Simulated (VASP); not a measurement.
# GaNi (P1) in VASP: notebook, part 2 of 2

VASP 6.6.1. Earlier steps stand in the parts before.

### 4 Single point, LDA, collinear spin, ferromagnetic start

This run uses another cell than the first one, of 12.02 Å³/atom, 1.005 times its volume.

INCAR

```
ALGO = Normal
EDIFF = 1E-6
ENCUT = 520
ISIF = 2
ISMEAR = -1
ISPIN = 2
LASPH = True
LCHARG = False
LMAXMIX = 4
LORBIT = 11
LREAL = False
LWAVE = False
MAGMOM = 0 1
NBANDS = 22
NELM = 150
PREC = Accurate
SIGMA = 0.1
```

KPOINTS

```
k-points
0
Gamma
  7 7 7
```

POSCAR

```
GaNi
1.0
    2.8860000000      0.0000000000      0.0000000000
    0.0000000000      2.8860000000      0.0000000000
    0.0000000000      0.0000000000      2.8860000000
Ga Ni
1 1
Direct
    0.0022700000      0.0219525017      0.9998300000
    0.5244300000      0.5079000000      0.5006100000
```

Potentials or basis: VASP PAW LDA potentials, release 64 (Ga_d, Ni).

The run is started by

```console
> cat potpaw_LDA.64/Ga_d/POTCAR potpaw_LDA.64/Ni/POTCAR > POTCAR
> mpirun -np 1 vasp_std > vasp.out
```

OUTCAR:

```text
EDIFF = 1E-6
   ENCUT = 520
   ISIF = 2
   ISMEAR = -1
   ISPIN = 2
   LASPH = True
   LORBIT = 11
   LREAL = False
   NELM = 150
   PREC = Accurate

 ion  position               nearest neighbor table
   1  0.002  0.022  1.000-   2 2.44   2 2.44   2 2.49   2 2.49   2 2.51   2 2.52   2 2.56   2 2.56

   2  0.524  0.508  0.501-   1 2.44   1 2.44   1 2.49   1 2.49   1 2.51   1 2.52   1 2.56   1 2.56

  LATTYP: Found a simple cubic cell.
 ALAT       =     2.8860000000

  Lattice vectors:

 A1 = (   2.8860000000,   0.0000000000,   0.0000000000)
 A2 = (   0.0000000000,   2.8860000000,   0.0000000000)
 A3 = (   0.0000000000,   0.0000000000,   2.8860000000)

Analysis of symmetry for initial positions (statically):
=====================================================================
 Subroutine PRICEL returns:
 Original cell was already a primitive cell.

 Routine SETGRP: Setting up the symmetry group for a
 simple cubic supercell.

 Subroutine GETGRP returns: Found  1 space group operations
 (whereof  1 operations were pure point group operations)
 out of a pool of 48 trial point group operations.

The static configuration has the point symmetry C_1 .

Analysis of symmetry for dynamics (positions and initial velocities):
=====================================================================
 Subroutine PRICEL returns:
 Original cell was already a primitive cell.

 Routine SETGRP: Setting up the symmetry group for a
 simple cubic supercell.

 Subroutine GETGRP returns: Found  1 space group operations
 (whereof  1 operations were pure point group operations)
 out of a pool of 48 trial point group operations.

The dynamic configuration has the point symmetry C_1 .

Analysis of structural, dynamic, and magnetic symmetry:
=====================================================================
 Subroutine PRICEL returns:
 Original cell was already a primitive cell.

[... 151 lines left out ...]
  ext. energy  EPLUGINS =         0.00000000
  ---------------------------------------------------
  free energy    TOTEN  =       -11.04923559 eV

  energy without entropy =      -11.02744520  energy(sigma->0) =      -11.03834039

 E-fermi :   9.3462     XC(G=0): -13.4377

 val. band max:        9.2451836615   @ k =   0.2857   0.0000   0.0000
 cond. band min:       9.4008675444   @ k =  -0.2857   0.2857   0.4286
 fundamental gap:      0.1556838829
 Fermi energy:         9.3461877709

 spin component 1

 k-point     1 :       0.0000    0.0000    0.0000
  band No.  band energies     occupation
      1      -6.1522      1.00000
      2      -6.1521      1.00000
      3      -5.8202      1.00000
      4      -5.8183      1.00000
      5      -5.8172      1.00000
      6      -2.9780      1.00000
[... 589 lines left out ...]
     21      30.8712      0.00000
     22      31.1546      0.00000

 [... further k-points ...]

 spin component 2

 k-point     1 :       0.0000    0.0000    0.0000
  band No.  band energies     occupation
      1      -6.1522      1.00000
      2      -6.1521      1.00000
      3      -5.8202      1.00000
      4      -5.8183      1.00000
      5      -5.8172      1.00000
      6      -2.9780      1.00000
[... 589 lines left out ...]
     21      30.8713      0.00000
     22      31.1546      0.00000

 [... further k-points ...]

------------------------ aborting loop because EDIFF is reached ----------------------------------------

  FORCE on cell =-STRESS in cart. coord.  units (eV):
  Direction    XX          YY          ZZ          XY          YZ          ZX
  --------------------------------------------------------------------------------------
  -------------------------------------------------------------------------------------
  Total       -1.1017695     -1.0799728     -1.0650830     -0.0615912     -0.0022063      0.0034524
  in kB      -73.4365641    -71.9837453    -70.9912899     -4.1052568     -0.1470563      0.2301159
  external PRESSURE =     -72.1371998 kB  Pullay stress =       0.0000000 kB

 VOLUME and BASIS-vectors are now :
 -----------------------------------------------------------------------------
  energy-cutoff  :      520.00
  volume of cell :       24.04
      direct lattice vectors                 reciprocal lattice vectors
     2.886000000  0.000000000  0.000000000     0.346500347  0.000000000  0.000000000
     0.000000000  2.886000000  0.000000000     0.000000000  0.346500347  0.000000000
     0.000000000  0.000000000  2.886000000     0.000000000  0.000000000  0.346500347

 POSITION                                       TOTAL-FORCE (eV/Angst)
 -----------------------------------------------------------------------------------
      0.00655      0.06335      2.88551         0.283912     -0.182532      0.010262
      1.51350      1.46580      1.44476        -0.283912      0.182532     -0.010262
 -----------------------------------------------------------------------------------
    total drift:                               -0.000727     -0.000336     -0.000021

  FREE ENERGIE OF THE ION-ELECTRON SYSTEM (eV)
  ---------------------------------------------------
  free  energy   TOTEN  =       -11.0492355861 eV

  energy  without entropy=      -11.0274452026  energy(sigma->0) =      -11.03834039

 total charge

# of ion       s       p       d       tot
------------------------------------------
    1        0.853   0.871  10.039  11.764
    2        0.438   0.475   8.518   9.430
--------------------------------------------------
tot          1.291   1.346  18.557  21.194

 magnetization (x)

# of ion       s       p       d       tot
------------------------------------------
    1       -0.000   0.000  -0.000   0.000
    2        0.000  -0.000   0.000   0.000
--------------------------------------------------
tot          0.000   0.000   0.000   0.000
```

Run time: 2.6 min. Hardware: 1 thread of Oxide Virtual Turin-like, shared host; peak memory 0.21 GiB.

What came out:

- Free energy: -11.0492 eV
- Pressure: -7.2 GPa
- Largest force: 0.338 eV/Å
- Net moment: 0.00 μB per cell
- Valence electrons inside the program's atomic spheres: Ga 11.76; Ni 9.43

Forces in eV/Å, atoms in the order of the input:
```
Ga   0.284 -0.183  0.010
Ni  -0.284  0.183 -0.010
```

### 5 Single point, LDA, collinear spin, ferromagnetic start

This run uses another cell than the first one, of 12.02 Å³/atom, 1.005 times its volume.

INCAR

```
  ALGO = Normal
  EDIFF = 1E-6
  ENCUT = 520
  GGA = CA
  ISIF = 2
  ISMEAR = -1
  ISPIN = 2
  LASPH = True
  LCHARG = True
  LELF = True
  LMAXMIX = 4
  LORBIT = 11
  LREAL = False
  LVHAR = True
  LWAVE = False
  MAGMOM = 0 1
  NBANDS = 22
  NELM = 150
  PREC = Accurate
  SIGMA = 0.1
```

KPOINTS is that of step 4.

POSCAR: that of step 4 with these lines changed.

```diff
@@ -8,3 +8,3 @@
 Direct
-    0.0022700000      0.0219525017      0.9998300000
+    0.0022700000      0.0184874983      0.9998300000
     0.5244300000      0.5079000000      0.5006100000
```

Potentials or basis: VASP PAW LDA potentials, release 64 (Ga_d, Ni).

The run is started by

```console
> cat potpaw_LDA.64/Ga_d/POTCAR potpaw_LDA.64/Ni/POTCAR > POTCAR
> mpirun -np 1 vasp_std > vasp.out
```

OUTCAR:

```text
EDIFF = 1E-6
   ENCUT = 520
   GGA = CA
   ISIF = 2
   ISMEAR = -1
   ISPIN = 2
   LASPH = True
   LORBIT = 11
   LREAL = False
   NELM = 150
   PREC = Accurate

 ion  position               nearest neighbor table
   1  0.002  0.018  1.000-   2 2.44   2 2.45   2 2.48   2 2.48   2 2.52   2 2.52   2 2.55   2 2.56

   2  0.524  0.508  0.501-   1 2.44   1 2.45   1 2.48   1 2.48   1 2.52   1 2.52   1 2.55   1 2.56

  LATTYP: Found a simple cubic cell.
 ALAT       =     2.8860000000

  Lattice vectors:

 A1 = (   2.8860000000,   0.0000000000,   0.0000000000)
 A2 = (   0.0000000000,   2.8860000000,   0.0000000000)
 A3 = (   0.0000000000,   0.0000000000,   2.8860000000)

Analysis of symmetry for initial positions (statically):
=====================================================================
 Subroutine PRICEL returns:
 Original cell was already a primitive cell.

 Routine SETGRP: Setting up the symmetry group for a
 simple cubic supercell.

 Subroutine GETGRP returns: Found  1 space group operations
 (whereof  1 operations were pure point group operations)
[... 1391 lines left out ...]
     22      31.1527      0.00000

 [... further k-points ...]

------------------------ aborting loop because EDIFF is reached ----------------------------------------

  FORCE on cell =-STRESS in cart. coord.  units (eV):
  Direction    XX          YY          ZZ          XY          YZ          ZX
  --------------------------------------------------------------------------------------
  -------------------------------------------------------------------------------------
  Total       -1.1117937     -1.0836394     -1.0752843     -0.0464011     -0.0016594      0.0034435
  in kB      -74.1047076    -72.2281309    -71.6712411     -3.0927867     -0.1106044      0.2295215
  external PRESSURE =     -72.6680265 kB  Pullay stress =       0.0000000 kB

 VOLUME and BASIS-vectors are now :
 -----------------------------------------------------------------------------
  energy-cutoff  :      520.00
  volume of cell :       24.04
      direct lattice vectors                 reciprocal lattice vectors
     2.886000000  0.000000000  0.000000000     0.346500347  0.000000000  0.000000000
     0.000000000  2.886000000  0.000000000     0.000000000  0.346500347  0.000000000
     0.000000000  0.000000000  2.886000000     0.000000000  0.000000000  0.346500347

 POSITION                                       TOTAL-FORCE (eV/Angst)
 -----------------------------------------------------------------------------------
      0.00655      0.05335      2.88551         0.282740     -0.137294      0.010218
      1.51350      1.46580      1.44476        -0.282740      0.137294     -0.010218
 -----------------------------------------------------------------------------------
    total drift:                               -0.000701      0.000054     -0.000021

  FREE ENERGIE OF THE ION-ELECTRON SYSTEM (eV)
  ---------------------------------------------------
  free  energy   TOTEN  =       -11.0508361373 eV

  energy  without entropy=      -11.0290377894  energy(sigma->0) =      -11.03993696

 total charge

# of ion       s       p       d       tot
------------------------------------------
    1        0.853   0.871  10.039  11.763
    2        0.438   0.474   8.517   9.430
--------------------------------------------------
tot          1.291   1.346  18.557  21.193

 magnetization (x)

# of ion       s       p       d       tot
------------------------------------------
    1       -0.000   0.000  -0.000   0.000
    2        0.000  -0.000  -0.000  -0.000
--------------------------------------------------
tot          0.000   0.000  -0.000   0.000
```

stdout:

```text
POSCAR found type information on POSCAR GaNi
 POSCAR found :  2 types and       2 ions
 scaLAPACK will be used
 LDA part: xc-table for (Slater(with rela. corr.)+CA(PZ))
 , standard interpolation
 POSCAR, INCAR and KPOINTS ok, starting setup
 FFT: planning ... GRIDC
 FFT: planning ... GRID_SOFT
 FFT: planning ... GRID
 WAVECAR not read
 entering main loop
```

It took 3.5 min on 1 thread of Oxide Virtual Turin-like, shared host; peak memory 0.21 GiB.

What came out:

```
Free energy                                           : -11.0508 eV
Pressure                                              : -7.3 GPa
Largest force                                         : 0.314 eV/Å
Net moment                                            : 0.00 μB per cell
Valence electrons inside the program's atomic spheres : Ga 11.76; Ni 9.43
```

Forces in eV/Å, atoms in the order of the input:
```
Ga   0.283 -0.137  0.010
Ni  -0.283  0.137 -0.010
```
